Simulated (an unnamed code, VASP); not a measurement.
**Li2WN2: VASP beside the unnamed code**

```
Li W N
1.0
    -1.81740    1.81740    3.11199
     1.81740   -1.81740    3.11199
     1.81740    1.81740   -3.11199
Li W N
2 1 2
Direct
  0.35442 0.35442 0.00000
  0.64558 0.64558 0.00000
  0.00000 0.00000 0.00000
  0.75000 0.25000 0.50000
  0.25000 0.75000 0.50000
```

Change from the starting cell: species swapped into the ErSi2Os2 type (I4/mmm, No. 139).

Alike in both runs: functional PBE; k mesh 14 × 14 × 14; occupations gaussian, width 0.1 eV; no spin polarisation.

The unnamed code relaxed the structure, and its values are those at the end. VASP's run is a single point on that final structure, the one shown.

```csv
,VASP,unnamed code
version,VASP 6.6.1,unnamed code
potentials or method,"VASP PAW PBE potentials, release 64 (Li_sv, W_sv, N)","scalar-relativistic, plane waves, PAW"
plane-wave cutoff (eV),520,420
valence electrons in the cell,30,30
```

VASP gave:

- gap on the k mesh at the Fermi level (eV): none
- rms of the force components (eV/Å): 0.029

Problem. Which values does the unnamed code return?

Solution. gap on the k mesh at the Fermi level (eV): none; rms of the force components (eV/Å): 0.001.

A gap of «none» marks a metal or a gap that the smearing closes.

Spin-orbit coupling is off throughout. Noted on VASP's run: the cutoff is under 1.25 times that of the potentials, so the pressure is a little rough.

Time and hardware:

- unnamed code: 53 s of wall time on 1 thread of an Arm Neoverse V2, started by `dft run input.yaml --threads 1 --pin off --max-ram 2048MiB --backend cpu --events-out ev --progress --plain --runs-dir out`.

Each time is that of a single run on a shared host, so it is rough. The unnamed code's time covers its whole relaxation, of 5 steps. The unnamed code was a development build.
